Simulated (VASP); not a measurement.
# Sb (R-3m) in VASP: notebook

Runs on Sb. Level: PBE+D3(BJ). Tasks: single point.

Program: VASP 6.6.1. These are calculated values, not measurements. Logs are shortened: lines on timing, memory, paths and dates and some standing lists are left out, and cuts for length are marked.

**1. The cell of the first run**

The structure is trigonal, space group R-3m (No. 166). The conventional cell has a = 4.317 Å, b = 4.317 Å, c = 11.007 Å, α = 90.00°, β = 90.00°, γ = 120.00°. Sb (site symmetry 3m) has 6 Sb at 2.94 to 3.27 Å within 3.9 Å.

**2. Single point, PBE+D3(BJ)**

The input, INCAR:

```
SYSTEM = Sb
  ALGO = Normal
  EDIFF = 1E-6
  ENCUT = 500
  GGA = PE
  GGA_COMPAT = .FALSE.
  ISIF = 2
  ISMEAR = -1
  IVDW = 12
  LASPH = .TRUE.
  LCHARG = .TRUE.
  LELF = .TRUE.
  LREAL = .FALSE.
  LVHAR = .TRUE.
  LWAVE = .FALSE.
  NBANDS = 12
  NELM = 120
  PREC = Accurate
  SIGMA = 0.15
```

The input, KPOINTS:

```
k-points
0
G
  18 18 18
  0 0 0
```

The input, POSCAR:

```
Sb
1.0
    2.1586821747      1.2463157347      3.6690969254
   -2.1586821747      1.2463157347      3.6690969254
    0.0000000000     -2.4926314693      3.6690969254
Sb
2
Direct
    0.2373171112      0.2373171112      0.2373171112
    0.7626828888      0.7626828888      0.7626828888
```

Potentials or basis: VASP PAW PBE potentials, release 64 (Sb).

Command:

```bash
$ cat potpaw_PBE.64/Sb/POTCAR > POTCAR
$ mpirun -np 1 vasp_std > vasp.out
```

OUTCAR:

```text
SYSTEM = Sb
   EDIFF = 1E-6
   ENCUT = 500
   GGA = PE
   ISIF = 2
   ISMEAR = -1
   IVDW = 12
   LASPH = .TRUE.
   LREAL = .FALSE.
   NELM = 120
   PREC = Accurate
 IVDW          = 12

 ion  position               nearest neighbor table
   1  0.237  0.237  0.237-   2 2.94   2 2.94   2 2.94   2 3.27   2 3.27   2 3.27
   2  0.763  0.763  0.763-   1 2.94   1 2.94   1 2.94   1 3.27   1 3.27   1 3.27

  LATTYP: Found a trigonal (rhomboedric) cell.
 ALAT       =     4.4357055684
 COS(alpha) =     0.5263233415

  Lattice vectors:

 A1 = (   2.1586821747,   1.2463157347,   3.6690969254)
 A2 = (  -2.1586821747,   1.2463157347,   3.6690969254)
 A3 = (   0.0000000000,  -2.4926314693,   3.6690969254)

Analysis of symmetry for initial positions (statically):
=====================================================================
 Subroutine PRICEL returns:
 Original cell was already a primitive cell.

 Routine SETGRP: Setting up the symmetry group for a
 trigonal (rhombohedral) supercell.

 Subroutine GETGRP returns: Found 12 space group operations
 (whereof 12 operations were pure point group operations)
 out of a pool of 12 trial point group operations.

The static configuration has the point symmetry D_3d.

Analysis of symmetry for dynamics (positions and initial velocities):
=====================================================================
 Subroutine PRICEL returns:
 Original cell was already a primitive cell.

 Routine SETGRP: Setting up the symmetry group for a
 trigonal (rhombohedral) supercell.

 Subroutine GETGRP returns: Found 12 space group operations
 (whereof 12 operations were pure point group operations)
 out of a pool of 12 trial point group operations.

The dynamic configuration has the point symmetry D_3d.

 Subroutine INISYM returns: Found 12 space group operations
 (whereof 12 operations are pure point group operations),
 and found     1 'primitive' translations

----------------------------------------------------------------------------------------

                                     Primitive cell

  volume of cell :      59.2280

  direct lattice vectors                    reciprocal lattice vectors
     2.158682175  1.246315735  3.669096925     0.231622796  0.133727483  0.090848876
    -2.158682175  1.246315735  3.669096925    -0.231622796  0.133727483  0.090848876
     0.000000000 -2.492631469  3.669096925     0.000000000 -0.267454967  0.090848876

  length of vectors
     4.435705568  4.435705568  4.435705568     0.282463586  0.282463586  0.282463586

  position of ions in fractional coordinates (direct lattice)
     0.237317111  0.237317111  0.237317111
     0.762682889  0.762682889  0.762682889

  ion indices of the primitive-cell ions
   primitive index   ion index
                 1           1
                 2           2

----------------------------------------------------------------------------------------

 KPOINTS: k-points

Automatic generation of k-mesh.
 Grid dimensions read from file:
 generate k-points for:   18   18   18

 Generating k-lattice:

  Cartesian coordinates                     Fractional coordinates (reciprocal lattice)
     0.012867933  0.007429305  0.005047160     0.055555556 -0.000000000  0.000000000
    -0.012867933  0.007429305  0.005047160    -0.000000000  0.055555556  0.000000000
     0.000000000 -0.014858609  0.005047160     0.000000000  0.000000000  0.055555556

  Length of vectors
     0.015692421  0.015692421  0.015692421

  Shift w.r.t. Gamma in fractional coordinates (k-lattice)
     0.000000000  0.000000000  0.000000000

 Subroutine IBZKPT returns following result:
 ===========================================

 Found    580 irreducible k-points:

 Following reciprocal coordinates:
            Coordinates               Weight
  0.000000  0.000000  0.000000      1.000000
  0.055556  0.000000  0.000000      6.000000
  0.111111  0.000000  0.000000      6.000000
  0.166667  0.000000  0.000000      6.000000
  0.222222  0.000000  0.000000      6.000000
  0.277778  0.000000  0.000000      6.000000
[... 16 lines left out ...]
 -0.277778  0.055556 -0.000000     12.000000
 -0.222222  0.055556 -0.000000     12.000000
 [... further k-points ...]
   k-points           NKPTS =    580   k-points in BZ     NKDIM =    580   number of bands    NBANDS=     12
   number of dos      NEDOS =    301   number of ions     NIONS =      2
   total plane-waves  NPLWV =  32768
   dimension x,y,z NGX =    32 NGY =   32 NGZ =   32
   dimension x,y,z NGXF=    64 NGYF=   64 NGZF=   64
   ions per type =               2
   NGX,Y,Z   is equivalent  to a cutoff of  11.99, 11.99, 11.99 a.u.
   NGXF,Y,Z  is equivalent  to a cutoff of  23.99, 23.99, 23.99 a.u.
 SYSTEM =  Sb
   PREC   = accura    normal or accurate (medium, high low for compatibility)
   ISTART =      0    job   : 0-new  1-cont  2-samecut
   ICHARG =      2    charge: 1-file 2-atom 10-const
   ISPIN  =      1    spin polarized calculation?
   LNONCOLLINEAR =      F non collinear calculations
   LSORBIT =      F    spin-orbit coupling
   LASPH  =      T    aspherical Exc in radial PAW
   ENCUT  =  500.0 eV  36.75 Ry    6.06 a.u.   8.09  8.09  8.09*2*pi/ulx,y,z
   NELM   =    120;   NELMIN=  2; NELMDL= -5     # of ELM steps
   EDIFF  = 0.1E-05   stopping-criterion for ELM
   LREAL  =      F    real-space projection
   EDIFFG = 0.1E-04   stopping-criterion for IOM
   NSW    =      0    number of steps for IOM
   IBRION =     -1    ionic relax: 0-MD 1-quasi-New 2-CG
   NFREE  =      0    steps in history (QN), initial steepest desc. (CG)
   ISIF   =      2    stress and relaxation
   ISYM   =      2    0-nonsym 1-usesym 2-fastsym
   POTIM  = 0.5000    time-step for ionic-motion
   TEBEG  =    0.0;   TEEND  =   0.0 temperature during run
   PSTRESS=    0.0 pullay stress
   NELECT =      10.0000    total number of electrons
   NUPDOWN=      -1.0000    fix difference up-down
   EMIN   =  10.00;   EMAX   =-10.00  energy-range for DOS
   EFERMI =   0.00;   METHOD = LEGACY
   ISMEAR =    -1;   SIGMA  =   0.15  broadening in eV -4-tet -1-fermi 0-gaus
   EFERMI_NEDOS =   21; number of points for ismear=-14 and -15
   IALGO  =     38    algorithm
   IMIX   =      4    mixing-type and parameters
     AMIX     =   0.40;   BMIX     =  1.00
     AMIX_MAG =   1.60;   BMIX_MAG =  1.00
  volume/ion in A,a.u.               =      29.61       199.85
  Fermi-wavevector in a.u.,A,eV,Ry     =   0.904827  1.709876 11.139262  0.818713
  Thomas-Fermi vector in A             =   2.028321
   LORBIT       =      0    0 simple, 1 ext, 2 COOP (PROOUT), +10 PAW based schemes
   GGA     = PE    functional components
   LHFCALC =     F    Hartree Fock is set to
   AEXX    =    0.0000 exact exchange contribution
   IVDW    =    12    specifies the selected vdW correction
   LEPSILON=     F    determine dielectric tensor
   LRPA    =     F    only Hartree local field effects (RPA)
 non-spin polarized calculation
  energy-cutoff  :      500.00
  volume of cell :       59.23
 maximum number of plane-waves:      1522
   NGX = 17   NGY = 17   NGZ = 17

 number of electron      10.0000000 magnetization

 Free energy of the ion-electron system (eV)
  ---------------------------------------------------
  ext. energy  EPLUGINS =         0.00000000
  ---------------------------------------------------
  free energy    TOTEN  =        -8.25299556 eV

  energy without entropy =       -8.21132222  energy(sigma->0) =       -8.23215889

 E-fermi :   7.3802     XC(G=0):  -9.6310

 val. band max:        7.3798315842   @ k =   0.5000   0.5000   0.5000
 cond. band min:       7.4196302749   @ k =   0.3889   0.1667   0.1667
 fundamental gap:      0.0397986908
 Fermi energy:         7.3802139303

 k-point     1 :       0.0000    0.0000    0.0000
  band No.  band energies     occupation
      1      -5.2832      2.00000
      2       2.8186      2.00000
      3       5.4824      1.99999
      4       5.6642      1.99998
      5       5.6642      1.99998
      6       9.9313      0.00000
      7      10.3505      0.00000
      8      10.3505      0.00000
      9      12.3927      0.00000
     10      12.3927      0.00000
     11      12.4984      0.00000
     12      14.1014      0.00000

 k-point     2 :       0.0556    0.0000    0.0000
  band No.  band energies     occupation
      1      -5.2488      2.00000
      2       2.6359      2.00000
      3       5.5003      1.99999
      4       5.6615      1.99998
      5       5.7539      1.99996
      6       9.8823      0.00000
      7      10.2374      0.00000
      8      10.2441      0.00000
      9      12.2507      0.00000
     10      12.4050      0.00000
     11      12.4342      0.00000
     12      14.3702      0.00000

 k-point     3 :       0.1111    0.0000    0.0000
  band No.  band energies     occupation
      1      -5.1456      2.00000
      2       2.1686      2.00000
      3       5.5200      1.99999
      4       5.6554      1.99998
      5       5.9816      1.99982
      6       9.7092      0.00000
      7       9.9298      0.00000
      8       9.9605      0.00000
      9      12.0400      0.00000
     10      12.4113      0.00000
     11      12.5132      0.00000
     12      14.9801      0.00000
[... 286 lines left out ...]
 k-point    23 :      -0.2778    0.0556   -0.0000
  band No.  band energies     occupation
      1      -4.2799      2.00000
      2      -0.1170      2.00000
      3       5.1333      2.00000
      4       6.0437      1.99973
      5       6.7302      1.97410
      6       8.0418      0.02400
      7       8.1157      0.01473
      8       9.4757      0.00000
      9      12.6144      0.00000
     10      13.3811      0.00000
     11      14.5476      0.00000
     12      17.3149      0.00000

 k-point    24 :      -0.2222    0.0556   -0.0000
  band No.  band energies     occupation
      1      -4.6066      2.00000
      2       0.5847      2.00000
      3       5.1423      2.00000
      4       5.9567      1.99985
      5       6.6215      1.98737
      6       8.4408      0.00170
      7       8.5227      0.00098
      8       9.8220      0.00000
      9      12.1705      0.00000
     10      12.9050      0.00000
     11      13.8760      0.00000
     12      16.3934      0.00000

 [... further k-points ...]

------------------------ aborting loop because EDIFF is reached ----------------------------------------

 Edisp (eV)   -0.96468

 E8    (eV) :    -0.4501

  FORCE on cell =-STRESS in cart. coord.  units (eV):
  Direction    XX          YY          ZZ          XY          YZ          ZX
  --------------------------------------------------------------------------------------
  -------------------------------------------------------------------------------------
  Total       0.02464     0.02464     0.01053     0.00000     0.00000     0.00000
  in kB       0.66651     0.66651     0.28487     0.00000     0.00000     0.00000
  external pressure =        0.54 kB  Pullay stress =        0.00 kB

 VOLUME and BASIS-vectors are now :
 -----------------------------------------------------------------------------
  energy-cutoff  :      500.00
  volume of cell :       59.23
      direct lattice vectors                 reciprocal lattice vectors
     2.158682175  1.246315735  3.669096925     0.231622796  0.133727483  0.090848876
    -2.158682175  1.246315735  3.669096925    -0.231622796  0.133727483  0.090848876
     0.000000000 -2.492631469  3.669096925     0.000000000 -0.267454967  0.090848876

 POSITION                                       TOTAL-FORCE (eV/Angst)
 -----------------------------------------------------------------------------------
      0.00000      0.00000      2.61222         0.000000      0.000000      0.034361
      0.00000      0.00000      8.39507         0.000000     -0.000000     -0.034361
 -----------------------------------------------------------------------------------
    total drift:                                0.000000      0.000000     -0.000000

  FREE ENERGIE OF THE ION-ELECTRON SYSTEM (eV)
  ---------------------------------------------------
  free  energy   TOTEN  =        -9.2176771219 eV

  energy  without entropy=       -9.1760037873  energy(sigma->0) =       -9.19684045
```

Run time: 2.5 min. Hardware: 1 thread of Intel Xeon 8259CL, shared host; peak memory 0.45 GiB.

What came out:

- Free energy: -9.2177 eV
- Pressure: 0.1 GPa
- Largest force: 0.034 eV/Å
- Band gap on the k mesh: zero (bands 5 and 6 overlap by 0.24 eV)
- Dispersion energy per atom: -0.482 eV

Forces on the atoms (eV/Å):
```
Sb   0.000  0.000  0.034
Sb   0.000  0.000 -0.034
```

Levels at points of the mesh, in eV from the Fermi level:
```
           k point  band 1  band 2  band 3  band 4  band 5  band 6  band 7  band 8  band 9  band 10
(0.00, 0.00, 0.00)  -12.66   -4.56   -1.90   -1.72   -1.72    2.55    2.97    2.97    5.01     5.01
(0.50, 0.00, 0.00)  -10.21   -9.65   -1.58   -1.43   -0.25   -0.04    0.30    0.31    8.03     8.64
(0.50, 0.50, 0.00)  -10.23   -7.74   -5.54   -3.71   -3.64    1.76    5.20    5.55    7.29     8.89
(0.50, 0.50, 0.50)  -10.83   -9.14   -1.11   -1.11   -0.28    0.00    0.00    1.00    7.53     8.94
```

Caveat: spin-orbit coupling is left out, which moves the levels of the heavy elements.

**3. Single point, PBE+D3(BJ)**

This run uses another cell than the first one, of 29.73 Å³/atom.

The input, INCAR:

```
SYSTEM = Sb
PREC = Accurate
ENCUT = 500
EDIFF = 1E-6
ISMEAR = 0
SIGMA = 0.1
LREAL = .FALSE.
LASPH = .TRUE.
NELM = 120
ALGO = Normal
ISIF = 2
LWAVE = .FALSE.
LCHARG = .FALSE.
GGA = PE
IVDW = 12
NBANDS = 12
GGA_COMPAT = .FALSE.
```

The input, KPOINTS:

```
Automatic mesh
0
G
  18 18 18
  0 0 0
```

The input, POSCAR:

```
Sb
1.0
    2.1608320003      1.2475569371      3.6760746973
   -2.1608320003      1.2475569371      3.6760746973
    0.0000000000     -2.4951138741      3.6760746973
Sb
2
Direct
    0.2365201538      0.2365201538      0.2365201538
    0.7634798462      0.7634798462      0.7634798462
```

Potentials or basis: VASP PAW PBE potentials, release 64 (Sb).

Command:

```bash
$ cat potpaw_PBE.64/Sb/POTCAR > POTCAR
$ mpirun -np 1 vasp_std > vasp.out
```

Run time: 2.3 min. Hardware: 1 thread of Intel Xeon 8259CL, shared host; peak memory 0.45 GiB.

Results (log left out):

```yaml
Free_energy: -9.2025 eV
Pressure: 0.1 GPa
Largest_force: 0.036 eV/Å
Band_gap_on_the_k_mesh: zero (bands 5 and 6 overlap by 0.24 eV)
Dispersion_energy_per_atom: -0.480 eV
```

Forces on the atoms (eV/Å):
```
Sb   0.000  0.000  0.036
Sb   0.000  0.000 -0.036
```

Levels at points of the mesh, in eV from the Fermi level:
| k point | band 2 | band 3 | band 4 | band 5 | band 6 | band 7 | band 8 | band 9 |
| --- | --- | --- | --- | --- | --- | --- | --- | --- |
| (0.00, 0.00, 0.00) | -4.64 | -1.94 | -1.79 | -1.79 | 2.41 | 2.88 | 2.88 | 4.97 |
| (0.50, 0.00, 0.00) | -9.69 | -1.70 | -1.53 | -0.29 | -0.12 | 0.26 | 0.29 | 7.93 |
| (0.50, 0.50, 0.00) | -7.84 | -5.56 | -3.75 | -3.70 | 1.66 | 5.11 | 5.50 | 7.19 |
| (0.50, 0.50, 0.50) | -9.14 | -1.21 | -1.21 | -0.40 | -0.03 | -0.03 | 0.97 | 7.39 |

Caveat: spin-orbit coupling is left out, which moves the levels of the heavy elements.

The gap in the log of VASP goes by the Fermi energy; the results here count the filled bands.